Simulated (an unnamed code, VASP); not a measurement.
## CaCdF4 in VASP and in the unnamed code

POSCAR

```
CaCdF4
1.0
    3.8286744724      0.0000000000      0.0000000000
    0.0000000000      3.8286744724      0.0000000000
    0.0000000000      0.0000000000      5.4148610482
Cd F Ca
1 4 1
Direct
    0.0000000000      0.0000000000      0.0000000000
    0.0000000000      0.5000000000      0.7507684840
    0.0000000000      0.5000000000      0.2492315160
    0.5000000000      0.0000000000      0.2492315160
    0.5000000000      0.0000000000      0.7507684840
    0.5000000000      0.5000000000      0.5000000000
```

File INCAR.step1:

```
PREC     = Accurate       # precision mode
ENCUT    = 520            # plane-wave cutoff, eV
EDIFF    = 1E-5           # SCF threshold, eV
ISMEAR   = 0              # smearing method
SIGMA    = 0.01           # smearing width, eV
LREAL    = False          # projectors in reciprocal space
LASPH    = True           # aspherical terms in the spheres
NELM     = 100            # most SCF steps
ALGO     = Normal         # electronic algorithm
ISIF     = 2              # what is computed and relaxed
LWAVE    = True           # write WAVECAR
LCHARG   = False          # write CHGCAR
GGA      = PE             # functional
NBANDS   = 34             # bands
KPAR     = 2
```

INCAR.step2

```
PREC     = Accurate       # precision mode
ENCUT    = 520            # plane-wave cutoff, eV
EDIFF    = 1E-7           # SCF threshold, eV
ISMEAR   = 0              # smearing method
SIGMA    = 0.01           # smearing width, eV
LREAL    = False          # projectors in reciprocal space
LASPH    = True           # aspherical terms in the spheres
NELM     = 100            # most SCF steps
ALGO     = Normal         # electronic algorithm
ISIF     = 2              # what is computed and relaxed
LWAVE    = False          # write WAVECAR
LCHARG   = False          # write CHGCAR
GGA      = PE             # functional
LHFCALC  = True           # exact exchange
AEXX     = 0.25           # exact-exchange fraction
PRECFOCK = Fast         
ISTART   = 1            
NBANDS   = 34             # bands
KPAR     = 2
```

KPOINTS

```
Automatic mesh
0
Gamma
  4 4 4
```

Input for the unnamed code:

```yaml
crystal:
  lattice:
    - [3.8286744724, 0.0, 0.0]
    - [0.0, 3.8286744724, 0.0]
    - [0.0, 0.0, 5.4148610482]
  atoms:
    - { symbol: Cd, position: [0.0, 0.0, 0.0] }
    - { symbol: F, position: [0.0, 0.5, 0.750768484] }
    - { symbol: F, position: [0.0, 0.5, 0.249231516] }
    - { symbol: Ca, position: [0.5, 0.5, 0.5] }
    - { symbol: F, position: [0.5, 0.0, 0.249231516] }
    - { symbol: F, position: [0.5, 0.0, 0.750768484] }
kpoints:
  mp_grid: { grid: [4, 4, 4] }
  band_path:
    path:
      - [0.0, 0.0, 0.0]
      - [0.0, 0.5, 0.0]
      - [0.5, 0.5, 0.0]
      - [0.0, 0.0, 0.5]
      - [0.0, 0.5, 0.5]
      - [0.5, 0.5, 0.5]
    npoints: 1
hamiltonian:
  xc: pbe0
scf:
  occupations: { method: fixed }
  n_extra_bands: 5
output:
  forces: true
  stress: true
  eigenvalues: true
```

Alike in both runs: task single point; functional PBE0; k mesh 4 × 4 × 4; no spin polarisation.

|  | VASP | unnamed code |
| --- | --- | --- |
| version | VASP 6.6.1 | unnamed code |
| potentials or method | VASP PAW PBE potentials, release 64 (Cd, F, Ca_sv) | plane waves, PAW |
| plane-wave cutoff (eV) | 520 | 420 |
| occupations | gaussian, width 0.01 eV | fixed |
| valence electrons in the cell | 50 | 58 |

VASP gave:

- gap on the k mesh at the Fermi level (eV): 7.11
- pressure (GPa): 2.0
- rms of the force components (eV/Å): 0.011

Problem. Estimate the unnamed code's values.

Solution. gap on the k mesh at the Fermi level (eV): 7.14; pressure (GPa): 1.4; rms of the force components (eV/Å): 0.004.

VASP's potentials hold 50 valence electrons a cell and the unnamed code's 58, so a difference there can come from the potentials and not from the codes. The unnamed code's warnings: stress exchange threshold loose, stress scf threshold loose.

Run times:

- unnamed code: 26 s of wall time on 1 NVIDIA H100 GPU, with 2 threads of an AMD EPYC 7R13 (Zen 3).

Each time is that of a single run on a host shared with other jobs, which can slow it. A run may also have computed things that aren't shown. The unnamed code was a development build. These times show the scale of the cost.
